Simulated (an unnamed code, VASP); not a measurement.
Two plane-wave programs on ScAl3As4

```xyz
8
Lattice="5.8441 0.0000 0.0000 0.0000 5.8441 0.0000 0.0000 0.0000 5.8441" Properties=species:S:1:pos:R:3 pbc="T T T"
Sc    2.9220    2.9220    2.9220
Al    0.0000    2.9220    2.9220
Al    2.9220    0.0000    2.9220
Al    2.9220    2.9220    0.0000
As    1.3977    1.3977    1.3977
As    1.3977    4.4464    4.4464
As    4.4464    4.4464    1.3977
As    4.4464    1.3977    4.4464
```

Change from the starting cell: species swapped into the VCu3Se4 type (P-43m, No. 215).

Alike in both runs: functional PBE; k mesh 3 × 3 × 3; occupations gaussian, width 0.2 eV; no spin polarisation.

The unnamed code relaxed the structure, and its values are those at the end. VASP's run is a single point on that final structure, the one shown.

|  | VASP | unnamed code |
| --- | --- | --- |
| version | VASP 6.6.1 | unnamed code |
| potentials or method | VASP PAW PBE potentials, release 64 (Sc_sv, Al, As) | scalar-relativistic, plane waves, PAW |
| plane-wave cutoff (eV) | 500 | 420 |
| valence electrons in the cell | 40 | 80 |

```csv
,VASP,unnamed code,unnamed code less VASP
gap on the k mesh at the Fermi level (eV),1.48,1.49,+0.005
least direct gap on the mesh (eV),1.59,1.60,+0.001
pressure (GPa),0.3,0.2,-0.15
rms of the force components (eV/Å),0.003,0.012,+0.0092
```

VASP's potentials hold 40 valence electrons a cell and the unnamed code's 80, so a difference there can come from the potentials and not from the codes.

How long it took:

|  | unnamed code | VASP |
| --- | --- | --- |
| wall time | 36 s | not given |
| run on | 1 thread | 1 core |
| processor | Arm Neoverse N1 | Intel Xeon 6975P-C (Granite Rapids) |
| launch command | `dft run input.yaml --threads 1 --pin off --max-ram 2560MiB --backend cpu --events-out ev --progress --plain --runs-dir out` | `mpirun -np 1 vasp_std > vasp.out` |

Each run was timed once on a shared host, so it is rough. The unnamed code's time covers its whole relaxation, of 5 steps. The unnamed code was a development build. These times show the scale of the cost.
